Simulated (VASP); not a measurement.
# GaN (P3m1) in VASP: further runs

The runs below take GaN through single point, with r2SCAN.

All numbers are computed with VASP 6.6.1; they aren't measurements. Logs are shortened: lines on timing, memory, paths and dates and some standing lists are left out, and cuts for length are marked.

### Step 1. The cell of the first run

Symmetry: P3m1, No. 156, trigonal system. The conventional cell has a = 3.180 Å, b = 3.180 Å, c = 5.166 Å, α = 90.00°, β = 90.00°, γ = 120.00°. Within 2.5 Å of Ga (site symmetry 3m) lie 4 N at 1.89 to 2.12 Å. Ga (site symmetry 3m) has 4 N at 1.94 to 1.95 Å within 2.6 Å. Within 2.6 Å of N (site symmetry 3m) lie 4 Ga at 1.95 to 2.12 Å. Within 2.5 Å of N (site symmetry 3m) lie 4 Ga at 1.89 to 1.94 Å.

### Step 2. Single point, r2SCAN (atom 1 (Ga) moved -0.180 Å towards its neighbour atom 3 (N) at 1.937 Å)

POSCAR reads:

```
GaN
1.0
    3.1799996605      0.0000000000      0.0000000000
   -1.5899998303      2.7539604900      0.0000000000
    0.0000000000      0.0000000000      5.1660000000
Ga N
2 2
Direct
    0.3333333333      0.6666666667     -0.0348432056
    0.6666666667      0.3333333333      0.5000000000
    0.3333333333      0.6666666667      0.3750000000
    0.6666666667      0.3333333333      0.8750000000
```

INCAR.step1 reads:

```
SYSTEM = GaN
ALGO     = Normal         ! electronic algorithm
EDIFF    = 1E-5           ! SCF threshold, eV
ENCUT    = 660            ! plane-wave cutoff, eV
GGA      = PE             ! functional
GGA_COMPAT= .False.      
ISMEAR   = 0              ! smearing method
LASPH    = .True.         ! aspherical terms in the spheres
LCHARG   = .False.        ! write CHGCAR
LREAL    = .False.        ! projectors in reciprocal space
LWAVE    = .True.         ! write WAVECAR
NBANDS   = 26             ! bands
NELM     = 120            ! most SCF steps
PREC     = Accurate       ! precision mode
SIGMA    = 0.05           ! smearing width, eV
```

INCAR.step2 reads:

```
SYSTEM = GaN
ALGO     = Normal         ! electronic algorithm
EDIFF    = 1E-6           ! SCF threshold, eV
ENCUT    = 660            ! plane-wave cutoff, eV
GGA_COMPAT= .False.      
ISIF     = 2              ! what is computed and relaxed
ISMEAR   = 0              ! smearing method
ISTART   = 1            
LASPH    = .True.         ! aspherical terms in the spheres
LCHARG   = .False.        ! write CHGCAR
LMIXTAU  = .True.       
LREAL    = .False.        ! projectors in reciprocal space
LWAVE    = .False.        ! write WAVECAR
METAGGA  = R2SCAN         ! meta-GGA
NBANDS   = 26             ! bands
NELM     = 120            ! most SCF steps
PREC     = Accurate       ! precision mode
SIGMA    = 0.05           ! smearing width, eV
```

KPOINTS reads:

```
k-points
0
Gamma
  12 12 6
  0 0 0
```

Potentials or basis: VASP PAW PBE potentials, release 64 (Ga_d, N).

On the command line:

```bash
> cat potpaw_PBE.64/Ga_d/POTCAR potpaw_PBE.64/N/POTCAR > POTCAR
> cp INCAR.step1 INCAR
> mpirun -np 1 vasp_std > vasp.out
> cp INCAR.step2 INCAR
> mpirun -np 1 vasp_std > vasp.out
```

OUTCAR:

```text
SYSTEM = GaN
   EDIFF = 1E-6
   ENCUT = 660
   ISIF = 2
   ISMEAR = 0
   ISTART = 1
   LASPH = .True.
   LREAL = .False.
   METAGGA = R2SCAN
   NELM = 120
   PREC = Accurate

 ion  position               nearest neighbor table
   1  0.333  0.667  0.965-   4 1.89   4 1.89   4 1.89   3 2.12
   2  0.667  0.333  0.500-   4 1.94   3 1.95   3 1.95   3 1.95
   3  0.333  0.667  0.375-   2 1.95   2 1.95   2 1.95   1 2.12
   4  0.667  0.333  0.875-   1 1.89   1 1.89   1 1.89   2 1.94

  LATTYP: Found a hexagonal cell.
 ALAT       =     3.1799996605
 C/A-ratio  =     1.6245284753

  Lattice vectors:

 A1 = (   3.1799996605,   0.0000000000,   0.0000000000)
 A2 = (  -1.5899998303,   2.7539604900,   0.0000000000)
 A3 = (   0.0000000000,   0.0000000000,   5.1660000000)

Analysis of symmetry for initial positions (statically):
=====================================================================
 Subroutine PRICEL returns:
 Original cell was already a primitive cell.

 Routine SETGRP: Setting up the symmetry group for a
 hexagonal supercell.

 Subroutine GETGRP returns: Found  6 space group operations
 (whereof  6 operations were pure point group operations)
 out of a pool of 24 trial point group operations.

The static configuration has the point symmetry C_3v.

Analysis of symmetry for dynamics (positions and initial velocities):
=====================================================================
 Subroutine PRICEL returns:
 Original cell was already a primitive cell.

 Routine SETGRP: Setting up the symmetry group for a
 hexagonal supercell.

 Subroutine GETGRP returns: Found  6 space group operations
 (whereof  6 operations were pure point group operations)
 out of a pool of 24 trial point group operations.

The dynamic configuration has the point symmetry C_3v.

 Subroutine INISYM returns: Found  6 space group operations
 (whereof  6 operations are pure point group operations),
 and found     1 'primitive' translations

----------------------------------------------------------------------------------------

                                     Primitive cell

  volume of cell :      45.2417

  direct lattice vectors                    reciprocal lattice vectors
     3.179999661  0.000000000  0.000000000     0.314465442  0.181556708  0.000000000
    -1.589999830  2.753960490  0.000000000     0.000000000  0.363113416  0.000000000
     0.000000000  0.000000000  5.166000000     0.000000000  0.000000000  0.193573364

  length of vectors
     3.179999661  3.179999661  5.166000000     0.363113416  0.363113416  0.193573364

  position of ions in fractional coordinates (direct lattice)
     0.333333333  0.666666667  0.965156794
     0.666666667  0.333333333  0.500000000
     0.333333333  0.666666667  0.375000000
     0.666666667  0.333333333  0.875000000

  ion indices of the primitive-cell ions
   primitive index   ion index
                 1           1
                 2           2
                 3           3
                 4           4

----------------------------------------------------------------------------------------

 KPOINTS: k-points

Automatic generation of k-mesh.
 Grid dimensions read from file:
 generate k-points for:   12   12    6

 Generating k-lattice:

  Cartesian coordinates                     Fractional coordinates (reciprocal lattice)
     0.026205454  0.015129726  0.000000000     0.083333333  0.000000000  0.000000000
     0.000000000  0.030259451  0.000000000     0.000000000  0.083333333  0.000000000
     0.000000000  0.000000000  0.032262227     0.000000000  0.000000000  0.166666667

  Length of vectors
     0.030259451  0.030259451  0.032262227

  Shift w.r.t. Gamma in fractional coordinates (k-lattice)
     0.000000000  0.000000000  0.000000000

 Subroutine IBZKPT returns following result:
 ===========================================

 Found    100 irreducible k-points:

 Following reciprocal coordinates:
            Coordinates               Weight
  0.000000  0.000000  0.000000      1.000000
  0.083333  0.000000  0.000000      6.000000
  0.166667  0.000000  0.000000      6.000000
  0.250000  0.000000  0.000000      6.000000
  0.333333  0.000000  0.000000      6.000000
  0.416667  0.000000  0.000000      6.000000
[... 16 lines left out ...]
  0.166667  0.000000  0.166667      6.000000
  0.000000  0.166667  0.166667      6.000000
 [... further k-points ...]
   k-points           NKPTS =    100   k-points in BZ     NKDIM =    100   number of bands    NBANDS=     26
   number of dos      NEDOS =    301   number of ions     NIONS =      4
   total plane-waves  NPLWV =  37632
   dimension x,y,z NGX =    28 NGY =   28 NGZ =   48
   dimension x,y,z NGXF=    56 NGYF=   56 NGZF=   96
   ions per type =               2   2
   NGX,Y,Z   is equivalent  to a cutoff of  14.64, 14.64, 15.45 a.u.
   NGXF,Y,Z  is equivalent  to a cutoff of  29.28, 29.28, 30.89 a.u.
 SYSTEM =  GaN
   PREC   = accura    normal or accurate (medium, high low for compatibility)
   ISTART =      1    job   : 0-new  1-cont  2-samecut
   ICHARG =      0    charge: 1-file 2-atom 10-const
   ISPIN  =      1    spin polarized calculation?
   LNONCOLLINEAR =      F non collinear calculations
   LSORBIT =      F    spin-orbit coupling
   LASPH  =      T    aspherical Exc in radial PAW
   ENCUT  =  660.0 eV  48.51 Ry    6.96 a.u.   6.66  6.66 10.82*2*pi/ulx,y,z
   NELM   =    120;   NELMIN=  2; NELMDL=  0     # of ELM steps
   EDIFF  = 0.1E-05   stopping-criterion for ELM
   LREAL  =      F    real-space projection
   EDIFFG = 0.1E-04   stopping-criterion for IOM
   NSW    =      0    number of steps for IOM
   IBRION =     -1    ionic relax: 0-MD 1-quasi-New 2-CG
   NFREE  =      0    steps in history (QN), initial steepest desc. (CG)
   ISIF   =      2    stress and relaxation
   ISYM   =      2    0-nonsym 1-usesym 2-fastsym
   POTIM  = 0.5000    time-step for ionic-motion
   TEBEG  =    0.0;   TEEND  =   0.0 temperature during run
   PSTRESS=    0.0 pullay stress
   NELECT =      36.0000    total number of electrons
   NUPDOWN=      -1.0000    fix difference up-down
   EMIN   =  10.00;   EMAX   =-10.00  energy-range for DOS
   EFERMI =   0.00;   METHOD = LEGACY
   ISMEAR =     0;   SIGMA  =   0.05  broadening in eV -4-tet -1-fermi 0-gaus
   EFERMI_NEDOS =   21; number of points for ismear=-14 and -15
   IALGO  =     38    algorithm
   IMIX   =      4    mixing-type and parameters
     AMIX     =   0.40;   BMIX     =  1.00
     AMIX_MAG =   1.60;   BMIX_MAG =  1.00
  volume/ion in A,a.u.               =      11.31        76.33
  Fermi-wavevector in a.u.,A,eV,Ry     =   1.517036  2.866783 31.312431  2.301399
  Thomas-Fermi vector in A             =   2.626346
   LORBIT       =      0    0 simple, 1 ext, 2 COOP (PROOUT), +10 PAW based schemes
   METAGGA = R2SCAN    functional components
   LHFCALC =     F    Hartree Fock is set to
   AEXX    =    0.0000 exact exchange contribution
   IVDW    =     0    specifies the selected vdW correction
   LEPSILON=     F    determine dielectric tensor
   LRPA    =     F    only Hartree local field effects (RPA)
 non-spin polarized calculation
 Gauss-broadening in eV      SIGMA  =   0.05
  energy-cutoff  :      660.00
  volume of cell :       45.24
 maximum number of plane-waves:      1766
 NGX is ok and might be reduce to    28
   NGX = 13   NGY = 13   NGZ = 21

 number of electron      36.0000004 magnetization

 Free energy of the ion-electron system (eV)
  ---------------------------------------------------
  ext. energy  EPLUGINS =         0.00000000
  ---------------------------------------------------
  free energy    TOTEN  =       -43.55549107 eV

  energy without entropy =      -43.55549107  energy(sigma->0) =      -43.55549107

 E-fermi :   5.5558     XC(G=0): -12.6902

 val. band max:        5.3165540415   @ k =   0.0000   0.0000   0.0000
 cond. band min:       7.4636599313   @ k =   0.0000   0.0000   0.0000
 fundamental gap:      2.1471058898
 Fermi energy:         5.5558433783

 k-point     1 :       0.0000    0.0000    0.0000
  band No.  band energies     occupation
      1     -12.0719      2.00000
      2     -10.4835      2.00000
      3      -9.0163      2.00000
      4      -9.0163      2.00000
      5      -8.7183      2.00000
      6      -8.6551      2.00000
[... 18 lines left out ...]
     25      17.5682      0.00000
     26      17.5682      0.00000

 k-point     2 :       0.0833    0.0000    0.0000
  band No.  band energies     occupation
      1     -12.0084      2.00000
      2     -10.4515      2.00000
      3      -9.0051      2.00000
      4      -9.0003      2.00000
      5      -8.7154      2.00000
      6      -8.6558      2.00000
[... 18 lines left out ...]
     25      17.2525      0.00000
     26      17.7323      0.00000

 k-point     3 :       0.1667    0.0000    0.0000
  band No.  band energies     occupation
      1     -11.8362      2.00000
      2     -10.3663      2.00000
      3      -8.9643      2.00000
      4      -8.9574      2.00000
      5      -8.7212      2.00000
      6      -8.6564      2.00000
[... 18 lines left out ...]
     25      17.2666      0.00000
     26      18.1047      0.00000

 k-point     4 :       0.2500    0.0000    0.0000
  band No.  band energies     occupation
      1     -11.6093      2.00000
      2     -10.2566      2.00000
      3      -8.9023      2.00000
      4      -8.8928      2.00000
      5      -8.7322      2.00000
      6      -8.6519      2.00000
[... 18 lines left out ...]
     25      17.2079      0.00000
     26      18.6214      0.00000
[... 496 lines left out ...]
      1     -11.9627      2.00000
      2     -10.4537      2.00000
      3      -9.0057      2.00000
      4      -9.0009      2.00000
      5      -8.7106      2.00000
      6      -8.6566      2.00000
[... 18 lines left out ...]
     25      17.0587      0.00000
     26      17.5646      0.00000

 k-point    23 :       0.1667    0.0000    0.1667
  band No.  band energies     occupation
      1     -11.7971      2.00000
      2     -10.3611      2.00000
      3      -8.9670      2.00000
      4      -8.9570      2.00000
      5      -8.7189      2.00000
      6      -8.6582      2.00000
[... 18 lines left out ...]
     25      16.8921      0.00000
     26      17.7663      0.00000

 k-point    24 :       0.0000    0.1667    0.1667
  band No.  band energies     occupation
      1     -11.7969      2.00000
      2     -10.3614      2.00000
      3      -8.9663      2.00000
      4      -8.9580      2.00000
      5      -8.7273      2.00000
      6      -8.6556      2.00000
[... 18 lines left out ...]
     25      16.9244      0.00000
     26      18.0558      0.00000

 [... further k-points ...]

------------------------ aborting loop because EDIFF is reached ----------------------------------------

  FORCE on cell =-STRESS in cart. coord.  units (eV):
  Direction    XX          YY          ZZ          XY          YZ          ZX
  --------------------------------------------------------------------------------------
  -------------------------------------------------------------------------------------
  Total        1.6274591      1.6274591     -0.0654278     -0.0000000      0.0000000      0.0000000
  in kB       57.6343618     57.6343618     -2.3170421     -0.0000000      0.0000000      0.0000000
  external PRESSURE =      37.6505605 kB  Pullay stress =       0.0000000 kB

 VOLUME and BASIS-vectors are now :
 -----------------------------------------------------------------------------
  energy-cutoff  :      660.00
  volume of cell :       45.24
      direct lattice vectors                 reciprocal lattice vectors
     3.179999661  0.000000000  0.000000000     0.314465442  0.181556708  0.000000000
    -1.589999830  2.753960490  0.000000000     0.000000000  0.363113416  0.000000000
     0.000000000  0.000000000  5.166000000     0.000000000  0.000000000  0.193573364

 POSITION                                       TOTAL-FORCE (eV/Angst)
 -----------------------------------------------------------------------------------
     -0.00000      1.83597      4.98600        -0.000000      0.000000      2.708527
      1.59000      0.91799      2.58300         0.000000     -0.000000     -1.653693
     -0.00000      1.83597      1.93725        -0.000000      0.000000     -0.476235
      1.59000      0.91799      4.52025        -0.000000      0.000000     -0.578599
 -----------------------------------------------------------------------------------
    total drift:                                0.000000      0.000002      0.004882

  FREE ENERGIE OF THE ION-ELECTRON SYSTEM (eV)
  ---------------------------------------------------
  free  energy   TOTEN  =       -43.5554910723 eV

  energy  without entropy=      -43.5554910723  energy(sigma->0) =      -43.55549107
```

Run time: 9.6 min. Hardware: 1 thread of Intel Xeon Platinum 8488C (Sapphire Rapids), shared host; peak memory 0.29 GiB.

What came out:

| Property | Result |
| --- | --- |
| Free energy | -43.5555 eV |
| Pressure | 3.8 GPa |
| Largest force | 2.709 eV/Å |
| Band gap on the k mesh | 2.15 eV |

Forces in eV/Å, atoms in the order of the input:
```
Ga   0.000  0.000  2.709
Ga   0.000  0.000 -1.654
N    0.000  0.000 -0.476
N    0.000  0.000 -0.579
```

Caveat: the cell differs from its parent crystal (atom 1 (Ga) moved -0.180 Å towards its neighbour atom 3 (N) at 1.937 Å); the cell stands under pressure; the PAW data sets were made with another functional, which shifts forces and pressure a little.

### Step 3. Single point, r2SCAN (atom 1 (Ga) moved -0.240 Å towards its neighbour atom 3 (N) at 1.937 Å)

POSCAR, as its differences from that of step 2:

```diff
@@ -8,3 +8,3 @@
 Direct
-    0.3333333333      0.6666666667     -0.0348432056
+    0.3333333333      0.6666666667     -0.0464576074
     0.6666666667      0.3333333333      0.5000000000
```

INCAR.step1 reads:

```
  PREC = Accurate
  ENCUT = 660
  ISMEAR = 0
  SIGMA = 0.05
  LREAL = False
  LASPH = True
  NELM = 120
  NBANDS = 26
  GGA = PE
  ALGO = Normal
  EDIFF = 1E-5
  LWAVE = True
  LCHARG = False
  GGA_COMPAT = False
```

INCAR.step2 reads:

```
  PREC = Accurate
  ENCUT = 660
  EDIFF = 1E-6
  ISMEAR = 0
  SIGMA = 0.05
  LREAL = False
  LASPH = True
  NELM = 120
  ALGO = Normal
  ISIF = 2
  LWAVE = False
  LCHARG = False
  METAGGA = R2SCAN
  LMIXTAU = True
  NBANDS = 26
  ISTART = 1
  GGA_COMPAT = False
```

KPOINTS reads:

```
Automatic mesh
0
Gamma
  12 12 6
```

Potentials or basis: VASP PAW PBE potentials, release 64 (Ga_d, N).

On the command line:

```bash
> cat potpaw_PBE.64/Ga_d/POTCAR potpaw_PBE.64/N/POTCAR > POTCAR
> cp INCAR.step1 INCAR
> mpirun -np 1 vasp_std > vasp.out
> cp INCAR.step2 INCAR
> mpirun -np 1 vasp_std > vasp.out
```

Run time: 9.5 min. Hardware: 1 thread of Intel Xeon Platinum 8488C (Sapphire Rapids), shared host; peak memory 0.29 GiB.

The run converged. Its results:

```yaml
Free_energy: -43.3758 eV
Pressure: 4.9 GPa
Largest_force: 3.237 eV/Å
Band_gap_on_the_k_mesh: 2.00 eV
```

Forces on the atoms (eV/Å):
```
Ga   0.000  0.000  3.237
Ga   0.000  0.000 -2.128
N    0.000  0.000 -0.413
N    0.000  0.000 -0.696
```

Stress tensor (GPa, compression positive):
```
 7.43  0.00  0.00
 0.00  7.43  0.00
 0.00  0.00 -0.24
```

Levels at points of the mesh, in eV from the valence-band top:
| k point | band 14 | band 15 | band 16 | band 17 | band 18 | band 19 | band 20 | band 21 | band 22 | band 23 |
| --- | --- | --- | --- | --- | --- | --- | --- | --- | --- | --- |
| (0.00, 0.00, 0.00) | -1.74 | -1.74 | -0.08 | 0.00 | 0.00 | 2.00 | 4.51 | 9.72 | 10.15 | 10.15 |
| (0.50, 0.00, 0.00) | -5.67 | -4.27 | -3.57 | -2.10 | -1.25 | 4.91 | 6.08 | 6.47 | 9.10 | 10.52 |
| (0.00, 0.00, 0.50) | -3.37 | -1.60 | -1.60 | -0.16 | -0.16 | 4.04 | 4.95 | 8.37 | 9.42 | 10.29 |
| (0.50, 0.00, 0.50) | -6.55 | -3.29 | -2.36 | -1.65 | -1.50 | 4.57 | 4.67 | 7.77 | 8.15 | 10.24 |

Caveat: the cell differs from its parent crystal (atom 1 (Ga) moved -0.240 Å towards its neighbour atom 3 (N) at 1.937 Å); the cell stands under pressure; the PAW data sets were made with another functional, which shifts forces and pressure a little.
